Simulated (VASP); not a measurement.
# ZrS2 (P-3m1) in VASP: further runs, part 2 of 2

VASP 6.6.1. The steps go on from the part before.

### Step 3. Single point, PBE

File INCAR:

```
SYSTEM = ZrS2
ALGO = Normal ; EDIFF = 1E-6
ENCUT = 500 ; GGA = PE
GGA_COMPAT = .FALSE. ; ISIF = 2
ISMEAR = 1 ; LASPH = .TRUE.
LCHARG = .FALSE. ; LREAL = .FALSE.
LWAVE = .FALSE. ; NBANDS = 19
NELM = 120 ; PREC = Accurate
SIGMA = 0.01
```

File KPOINTS:

```
k-points
0
G
  6 6 4
  0 0 0
```

File POSCAR:

```
ZrS2
1.0
    3.6913830000      0.0000000000      0.0000000000
   -1.8456910000      3.1968310000      0.0000000000
    0.0000000000      0.0000000000      6.0410770000
Zr S
1 2
Direct
    0.0000000000      0.0000000000      0.0000000000
    0.6666666667      0.3333333333      0.7620900000
    0.3333333333      0.6666666667      0.2379100000
```

Potentials or basis: VASP PAW PBE potentials, release 64 (Zr_sv, S).

Command:

```console
cat potpaw_PBE.64/Zr_sv/POTCAR potpaw_PBE.64/S/POTCAR > POTCAR
mpirun -np 1 vasp_std > vasp.out
```

OUTCAR:

```text
SYSTEM = ZrS2
   EDIFF = 1E-6
   ENCUT = 500
   GGA = PE
   ISIF = 2
   ISMEAR = 1
   LASPH = .TRUE.
   LREAL = .FALSE.
   NELM = 120
   PREC = Accurate

 ion  position               nearest neighbor table
   1  0.000  0.000  0.000-   3 2.57   2 2.57   3 2.57   2 2.57   2 2.57   3 2.57
   2  0.667  0.333  0.762-   1 2.57   1 2.57   1 2.57
   3  0.333  0.667  0.238-   1 2.57   1 2.57   1 2.57

  LATTYP: Found a hexagonal cell.
 ALAT       =     3.6913830000
 C/A-ratio  =     1.6365348705

  Lattice vectors:

 A1 = (   3.6913830000,   0.0000000000,   0.0000000000)
 A2 = (  -1.8456910000,   3.1968310000,   0.0000000000)
 A3 = (   0.0000000000,   0.0000000000,   6.0410770000)

Analysis of symmetry for initial positions (statically):
=====================================================================
 Subroutine PRICEL returns:
 Original cell was already a primitive cell.

 Routine SETGRP: Setting up the symmetry group for a
 hexagonal supercell.

 Subroutine GETGRP returns: Found 12 space group operations
 (whereof 12 operations were pure point group operations)
 out of a pool of 24 trial point group operations.

The static configuration has the point symmetry D_3d.

Analysis of symmetry for dynamics (positions and initial velocities):
=====================================================================
 Subroutine PRICEL returns:
 Original cell was already a primitive cell.

 Routine SETGRP: Setting up the symmetry group for a
 hexagonal supercell.

 Subroutine GETGRP returns: Found 12 space group operations
 (whereof 12 operations were pure point group operations)
 out of a pool of 24 trial point group operations.

The dynamic configuration has the point symmetry D_3d.

 Subroutine INISYM returns: Found 12 space group operations
 (whereof 12 operations are pure point group operations),
 and found     1 'primitive' translations

----------------------------------------------------------------------------------------

                                     Primitive cell

  volume of cell :      71.2891

  direct lattice vectors                    reciprocal lattice vectors
     3.691383000  0.000000000  0.000000000     0.270901177  0.156404847  0.000000000
    -1.845691000  3.196831000  0.000000000     0.000000000  0.312809779  0.000000000
     0.000000000  0.000000000  6.041077000     0.000000000  0.000000000  0.165533397

  length of vectors
     3.691383000  3.691382358  6.041077000     0.312809725  0.312809779  0.165533397

  position of ions in fractional coordinates (direct lattice)
     0.000000000  0.000000000  0.000000000
     0.666666667  0.333333333  0.762090000
     0.333333333  0.666666667  0.237910000

  ion indices of the primitive-cell ions
   primitive index   ion index
                 1           1
                 2           2
                 3           3

----------------------------------------------------------------------------------------

 KPOINTS: k-points

Automatic generation of k-mesh.
 Grid dimensions read from file:
 generate k-points for:    6    6    4

 Generating k-lattice:

  Cartesian coordinates                     Fractional coordinates (reciprocal lattice)
     0.045150196  0.026067475  0.000000000     0.166666667  0.000000000  0.000000000
     0.000000000  0.052134963  0.000000000     0.000000000  0.166666667  0.000000000
     0.000000000  0.000000000  0.041383349     0.000000000  0.000000000  0.250000000

  Length of vectors
     0.052134954  0.052134963  0.041383349

  Shift w.r.t. Gamma in fractional coordinates (k-lattice)
     0.000000000  0.000000000  0.000000000

 Subroutine IBZKPT returns following result:
 ===========================================

 Found     24 irreducible k-points:

 Following reciprocal coordinates:
            Coordinates               Weight
  0.000000  0.000000  0.000000      1.000000
  0.166667 -0.000000  0.000000      6.000000
  0.333333 -0.000000  0.000000      6.000000
  0.500000  0.000000  0.000000      3.000000
  0.166667  0.166667  0.000000      6.000000
  0.333333  0.166667  0.000000     12.000000
[... 16 lines left out ...]
  0.333333  0.166667  0.500000     12.000000
  0.333333  0.333333  0.500000      2.000000
   k-points           NKPTS =     24   k-points in BZ     NKDIM =     24   number of bands    NBANDS=     19
   number of dos      NEDOS =    301   number of ions     NIONS =      3
   total plane-waves  NPLWV =  37632
   dimension x,y,z NGX =    28 NGY =   28 NGZ =   48
   dimension x,y,z NGXF=    56 NGYF=   56 NGZF=   96
   ions per type =               1   2
   NGX,Y,Z   is equivalent  to a cutoff of  12.61, 12.61, 13.21 a.u.
   NGXF,Y,Z  is equivalent  to a cutoff of  25.22, 25.22, 26.42 a.u.
 SYSTEM =  ZrS2
   PREC   = accura    normal or accurate (medium, high low for compatibility)
   ISTART =      0    job   : 0-new  1-cont  2-samecut
   ICHARG =      2    charge: 1-file 2-atom 10-const
   ISPIN  =      1    spin polarized calculation?
   LNONCOLLINEAR =      F non collinear calculations
   LSORBIT =      F    spin-orbit coupling
   LASPH  =      T    aspherical Exc in radial PAW
   ENCUT  =  500.0 eV  36.75 Ry    6.06 a.u.   6.73  6.73 11.01*2*pi/ulx,y,z
   NELM   =    120;   NELMIN=  2; NELMDL= -5     # of ELM steps
   EDIFF  = 0.1E-05   stopping-criterion for ELM
   LREAL  =      F    real-space projection
   EDIFFG = 0.1E-04   stopping-criterion for IOM
   NSW    =      0    number of steps for IOM
   IBRION =     -1    ionic relax: 0-MD 1-quasi-New 2-CG
   NFREE  =      0    steps in history (QN), initial steepest desc. (CG)
   ISIF   =      2    stress and relaxation
   ISYM   =      2    0-nonsym 1-usesym 2-fastsym
   POTIM  = 0.5000    time-step for ionic-motion
   TEBEG  =    0.0;   TEEND  =   0.0 temperature during run
   PSTRESS=    0.0 pullay stress
   NELECT =      24.0000    total number of electrons
   NUPDOWN=      -1.0000    fix difference up-down
   EMIN   =  10.00;   EMAX   =-10.00  energy-range for DOS
   EFERMI =   0.00;   METHOD = LEGACY
   ISMEAR =     1;   SIGMA  =   0.01  broadening in eV -4-tet -1-fermi 0-gaus
   EFERMI_NEDOS =   21; number of points for ismear=-14 and -15
   IALGO  =     38    algorithm
   IMIX   =      4    mixing-type and parameters
     AMIX     =   0.40;   BMIX     =  1.00
     AMIX_MAG =   1.60;   BMIX_MAG =  1.00
  volume/ion in A,a.u.               =      23.76       160.36
  Fermi-wavevector in a.u.,A,eV,Ry     =   1.138861  2.152136 17.646827  1.297005
  Thomas-Fermi vector in A             =   2.275565
   LORBIT       =      0    0 simple, 1 ext, 2 COOP (PROOUT), +10 PAW based schemes
   GGA     = PE    functional components
   LHFCALC =     F    Hartree Fock is set to
   AEXX    =    0.0000 exact exchange contribution
   IVDW    =     0    specifies the selected vdW correction
   LEPSILON=     F    determine dielectric tensor
   LRPA    =     F    only Hartree local field effects (RPA)
 non-spin polarized calculation
 Methfessel and Paxton  Order N= 1 SIGMA  =   0.01
  energy-cutoff  :      500.00
  volume of cell :       71.29
 maximum number of plane-waves:      1834
 NGX is ok and might be reduce to    28

 number of electron      23.9999999 magnetization

 Free energy of the ion-electron system (eV)
  ---------------------------------------------------
  ext. energy  EPLUGINS =         0.00000000
  ---------------------------------------------------
  free energy    TOTEN  =       -21.41730947 eV

  energy without entropy =      -21.41730947  energy(sigma->0) =      -21.41730947

 E-fermi :   4.1702     XC(G=0):  -9.3226

 val. band max:        4.0703168754   @ k =   0.0000   0.0000   0.0000
 cond. band min:       5.1449697129   @ k =   0.5000   0.0000   0.5000
 fundamental gap:      1.0746528375
 Fermi energy:         4.1701721305

 k-point     1 :       0.0000    0.0000    0.0000
  band No.  band energies     occupation
      1     -44.8726      2.00000
      2     -22.9312      2.00000
      3     -22.7798      2.00000
      4     -22.7798      2.00000
      5      -8.4430      2.00000
      6      -7.0514      2.00000
[... 11 lines left out ...]
     18       9.8953      0.00000
     19      10.0227      0.00000
[... 485 lines left out ...]
 k-point    24 :       0.3333    0.3333    0.5000
  band No.  band energies     occupation
      1     -44.8531      2.00000
      2     -22.9482      2.00000
      3     -22.9482      2.00000
      4     -22.8710      2.00000
      5      -7.2103      2.00000
      6      -7.2103      2.00000
[... 11 lines left out ...]
     18      12.3889      0.00000
     19      12.7492      0.00000

------------------------ aborting loop because EDIFF is reached ----------------------------------------

  FORCE on cell =-STRESS in cart. coord.  units (eV):
  Direction    XX          YY          ZZ          XY          YZ          ZX
  --------------------------------------------------------------------------------------
  -------------------------------------------------------------------------------------
  Total        0.0785866      0.0785866      0.5095655      0.0000000      0.0000000     -0.0000000
  in kB        1.7661849      1.7661844     11.4521600      0.0000003      0.0000000     -0.0000000
  external PRESSURE =       4.9948431 kB  Pullay stress =       0.0000000 kB

 VOLUME and BASIS-vectors are now :
 -----------------------------------------------------------------------------
  energy-cutoff  :      500.00
  volume of cell :       71.29
      direct lattice vectors                 reciprocal lattice vectors
     3.691383000  0.000000000  0.000000000     0.270901177  0.156404847  0.000000000
    -1.845691000  3.196831000  0.000000000     0.000000000  0.312809779  0.000000000
     0.000000000  0.000000000  6.041077000     0.000000000  0.000000000  0.165533397

 POSITION                                       TOTAL-FORCE (eV/Angst)
 -----------------------------------------------------------------------------------
      0.00000      0.00000      0.00000        -0.000000     -0.000000      0.000000
      1.84569      1.06561      4.60384         0.000000      0.000000     -0.044651
      0.00000      2.13122      1.43723         0.000000     -0.000000      0.044651
 -----------------------------------------------------------------------------------
    total drift:                                0.000000      0.000000     -0.000000

  FREE ENERGIE OF THE ION-ELECTRON SYSTEM (eV)
  ---------------------------------------------------
  free  energy   TOTEN  =       -21.4173094736 eV

  energy  without entropy=      -21.4173094736  energy(sigma->0) =      -21.41730947
```

stdout:

```text
POSCAR found type information on POSCAR ZrS
 POSCAR found :  2 types and       3 ions
 scaLAPACK will be used
 LDA part: xc-table for (Slater+PW92), standard interpolation
 POSCAR, INCAR and KPOINTS ok, starting setup
 FFT: planning ... GRIDC
 FFT: planning ... GRID_SOFT
 FFT: planning ... GRID
 WAVECAR not read
 entering main loop
```

Wall time 35 s (1 thread of Intel Xeon 8259CL, shared host); peak memory 0.19 GiB.

What came out:

```yaml
Free_energy: -21.4173 eV
Pressure: 0.5 GPa
Largest_force: 0.045 eV/Å
Band_gap_on_the_k_mesh: 1.07 eV (least direct gap 1.64 eV)
```

Forces on the atoms (eV/Å):
```
Zr   0.000  0.000  0.000
S    0.000  0.000 -0.045
S    0.000  0.000  0.045
```

Levels at points of the mesh, in eV from the valence-band top:
| k point | band 10 | band 11 | band 12 | band 13 | band 14 | band 15 |
| --- | --- | --- | --- | --- | --- | --- |
| (0.00, 0.00, 0.00) | -0.04 | -0.04 | 0.00 | 1.64 | 1.64 | 2.48 |
| (0.50, 0.00, 0.00) | -2.30 | -1.60 | -1.11 | 1.24 | 3.29 | 3.55 |
| (0.00, 0.00, 0.50) | -1.52 | -0.14 | -0.14 | 1.61 | 1.61 | 2.79 |
| (0.50, 0.00, 0.50) | -2.16 | -0.92 | -0.75 | 1.07 | 3.29 | 3.55 |

Caveat: this functional lacks dispersion, which binds layers or chains, so the pressure and a relaxed spacing across them are unreliable.
